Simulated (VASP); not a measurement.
The system is AlAs.

```
CELL_PARAMETERS angstrom
0.00000 2.79215 2.79215
2.79215 0.00000 2.79215
2.79215 2.79215 0.00000
ATOMIC_POSITIONS crystal
As 0.75000 0.75000 0.75000
Al 0.00000 0.00000 0.00000
```

Base run:

* Program: VASP 6.6.1
* Functional: r2SCAN
* Potentials or basis: VASP PAW PBE potentials, release 64 (As, Al)
* Cutoff: 550 eV
* k mesh: 8 × 8 × 8
* Occupations: fermi-dirac, width 0.05 eV
* Spin: no spin polarisation

Its results: band gap on the k mesh 1.73 eV, indirect (least direct gap 3.06 eV); pressure 4.2 GPa.

Q: The run is repeated on the same cell with these changes: functional from r2SCAN to PBEsol; cutoff from 550 eV to 500 eV. What comes out?

A: Band gap on the k mesh 1.25 eV, indirect (least direct gap 2.30 eV); pressure 4.2 GPa.

r2SCAN gives the wider gap, since meta-GGAs in the generalised Kohn-Sham scheme recover part of the derivative discontinuity.

Caveats: the PAW data sets were made with another functional, which shifts forces and pressure a little.

A k mesh can miss the band edges.

Wall times with 2 atoms in the input: PBEsol single point, 20 s on one MPI rank of Intel Xeon Platinum 8488C (Sapphire Rapids); r2SCAN single point, 33 s on one MPI rank of Intel Xeon 6975P-C (Granite Rapids). Launch command: `mpirun -np 1 vasp_std > vasp.out`. Each time covers all that its run computed. The hosts were shared with other jobs.
